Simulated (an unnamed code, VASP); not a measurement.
## AlGa3N4 in VASP and in the unnamed code

Contents of INCAR:

```
SYSTEM = AlGa3N4
PREC     = Accurate       ! precision mode
ENCUT    = 520            ! plane-wave cutoff, eV
EDIFF    = 1E-6           ! SCF threshold, eV
ISMEAR   = 0              ! smearing method
SIGMA    = 0.05           ! smearing width, eV
LREAL    = .FALSE.        ! projectors in reciprocal space
LASPH    = .TRUE.         ! aspherical terms in the spheres
NELM     = 80             ! most SCF steps
ALGO     = Normal         ! electronic algorithm
ISIF     = 2              ! what is computed and relaxed
LWAVE    = .FALSE.        ! write WAVECAR
LCHARG   = .FALSE.        ! write CHGCAR
GGA      = PS             ! functional
NBANDS   = 41             ! bands
```

The input KPOINTS:

```
Automatic mesh
0
G
  6 6 6
  0 0 0
```

File POSCAR:

```
AlGa3N4
1.0
    4.4676279261      0.0000000000      0.0000000000
    0.0000000000      4.4676279261      0.0000000000
    0.0000000000      0.0000000000      4.4676279261
Al Ga N
1 3 4
Direct
    0.0000000000      0.0000000000      0.0000000000
    0.5000000000      0.5000000000      0.0000000000
    0.5000000000      0.0000000000      0.5000000000
    0.0000000000      0.5000000000      0.5000000000
    0.7550309220      0.7965776965      0.2034223035
    0.7550309220      0.2449690780      0.7550309220
    0.2449690780      0.7550309220      0.7550309220
    0.2449690780      0.2449690780      0.2449690780
```

Input for the unnamed code:

```yaml
crystal:
  lattice:
    - [4.4676279261, 0.0, 0.0]
    - [0.0, 4.4676279261, 0.0]
    - [0.0, 0.0, 4.4676279261]
  atoms:
    - { symbol: Al, position: [0.0, 0.0, 0.0] }
    - { symbol: Ga, position: [0.5, 0.5, 0.0] }
    - { symbol: Ga, position: [0.5, 0.0, 0.5] }
    - { symbol: Ga, position: [0.0, 0.5, 0.5] }
    - { symbol: "N", position: [0.755030922, 0.7965776965, 0.2034223035] }
    - { symbol: "N", position: [0.755030922, 0.244969078, 0.755030922] }
    - { symbol: "N", position: [0.244969078, 0.755030922, 0.755030922] }
    - { symbol: "N", position: [0.244969078, 0.244969078, 0.244969078] }
basis:
  ecutwfc: 420
  ecutrho_ratio: 9
kpoints:
  mp_grid: { grid: [6, 6, 6] }
hamiltonian:
  xc: pbesol
scf:
  occupations: { method: gaussian, width: 0.05 }
  eigensolver: { kind: davidson }
output:
  forces: true
  eigenvalues: true
  stress: true
```

Alike in both runs: task single point; functional PBEsol; k mesh 6 × 6 × 6; occupations gaussian, width 0.05 eV; no spin polarisation.

|  | VASP | unnamed code |
| --- | --- | --- |
| version | VASP 6.6.1 | unnamed code |
| potentials or method | VASP PAW PBE potentials, release 64 (Al, Ga_d, N) | scalar-relativistic, plane waves, PAW |
| plane-wave cutoff (eV) | 520 | 420 |
| valence electrons in the cell | 62 | 62 |

The unnamed code gave:

| Item | Value |
| --- | --- |
| gap on the k mesh at the Fermi level (eV) | 2.16 |
| pressure (GPa) | 2.2 |
| traceless stress, the component that is largest in VASP (GPa) | -3.74 |
| rms of the force components (eV/Å) | 1.413 |

Question: Which values does VASP return?

Answer: gap on the k mesh at the Fermi level (eV): 2.17; pressure (GPa): 2.1; traceless stress, the component that is largest in VASP (GPa): -3.80; rms of the force components (eV/Å): 1.430.

VASP's potentials were made for PBE, not for PBEsol. Atom by atom the forces differ by 0.019 eV/Å (rms over components).

How long it took:

|  | VASP | unnamed code |
| --- | --- | --- |
| wall time | not given | 42 s |
| run on | 1 core | 2 threads |
| processor | Intel Xeon (Emerald Rapids) | Intel Xeon at 2.5 GHz (Skylake/Cascade Lake) |
| launch command | `mpirun -np 1 vasp_std > vasp.out` | `dft run input.yaml --threads 2 --pin off --max-ram 5120MiB --backend cpu --events-out ev --progress --plain --runs-dir out` |

Each run was timed once on a shared host, so it is rough. A time includes anything else that the run computed. The unnamed code was a development build. These times show the scale of the cost.
